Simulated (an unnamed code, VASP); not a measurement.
One calculation of RbH6Pt, two programs

The input INCAR:

```
SYSTEM = RbH6Pt
PREC = Accurate
ENCUT = 600
EDIFF = 1E-7
ISMEAR = 0
SIGMA = 0.1
LREAL = .False.
LASPH = .True.
NELM = 100
ALGO = Fast
ISIF = 3
LWAVE = .False.
LCHARG = .False.
GGA = PE
IBRION = 2
NSW = 100
EDIFFG = -0.01
```

KPOINTS

```
Automatic mesh
0
Gamma
  6 6 6
  0 0 0
```

The input POSCAR:

```
RbH6Pt
1.0
    7.4165686535      0.0000000000      0.0000000000
   -3.7082843267      6.4229368628      0.0000000000
    0.0000000000      0.0000000000      6.0162075770
Rb H Pt
1 6 1
Direct
    0.0000000000      0.0000000000      0.0000000000
    0.5292240410      0.4707759590      0.0000000000
    0.5292240410      0.0584480820      0.0000000000
    0.9415519180      0.4707759590      0.0000000000
    0.4707759590      0.5292240410      0.0000000000
    0.4707759590      0.9415519180      0.0000000000
    0.0584480820      0.5292240410      0.0000000000
    0.0000000000      0.0000000000      0.5000000000
```

Input for the unnamed code:

```yaml
crystal:
  lattice:
    - [7.4165686535, 0.0, 0.0]
    - [-3.7082843267, 6.4229368628, 0.0]
    - [0.0, 0.0, 6.016207577]
  atoms:
    - { symbol: Rb, position: [0.0, 0.0, 0.0] }
    - { symbol: H, position: [0.529224041, 0.470775959, 0.0] }
    - { symbol: H, position: [0.529224041, 0.058448082, 0.0] }
    - { symbol: H, position: [0.941551918, 0.470775959, 0.0] }
    - { symbol: H, position: [0.470775959, 0.529224041, 0.0] }
    - { symbol: H, position: [0.470775959, 0.941551918, 0.0] }
    - { symbol: H, position: [0.058448082, 0.529224041, 0.0] }
    - { symbol: Pt, position: [0.0, 0.0, 0.5] }
basis:
  ecutwfc: 420
kpoints:
  mp_grid: { grid: [6, 6, 6] }
hamiltonian:
  xc: pbe
scf:
  occupations: { method: gaussian, width: 0.1 }
output:
  forces: true
  stress: true
  eigenvalues: true
relax:
  adjacent_minimum: "off"
  f_tol: 0.01
  max_steps: 80
  cell: { stress_tol: 0.05 }
```

Alike in both runs: task relaxation of cell and atoms; functional PBE; k mesh 6 × 6 × 6; occupations gaussian, width 0.1 eV; no spin polarisation.

|  | VASP | unnamed code |
| --- | --- | --- |
| version | VASP 6.6.1 | unnamed code |
| potentials or method | VASP PAW PBE potentials, release 64 (Rb_sv, H, Pt) | scalar-relativistic, plane waves, PAW |
| plane-wave cutoff (eV) | 600 | 420 |
| valence electrons in the cell | 25 | 33 |

|  | VASP | unnamed code | unnamed code less VASP |
| --- | --- | --- | --- |
| gap on the k mesh at the Fermi level, each at its own relaxed structure (eV) | none | none | - |
| relaxed volume (Å³/atom) | 36.02 | 35.82 | -0.200 |
| relaxed length of the cell vector where the two differ most in proportion (Å) | 6.041 | 6.016 | -0.0248 |

A gap of «none» marks a metal or a gap that the smearing closes. VASP's potentials hold 25 valence electrons a cell and the unnamed code's 33, so a difference there can come from the potentials and not from the codes.

Spin-orbit coupling is off throughout.

Run times:

- unnamed code: 27 s of wall time on 1 thread of an Arm Neoverse V1, started by `dft run input.yaml --threads 1 --pin off --max-ram 2560MiB --backend cpu --events-out ev --progress --plain --runs-dir out`.

Each time is that of a single run on a shared host, so it is rough. The unnamed code's time covers its whole relaxation, of 2 steps. The unnamed code was a development build.
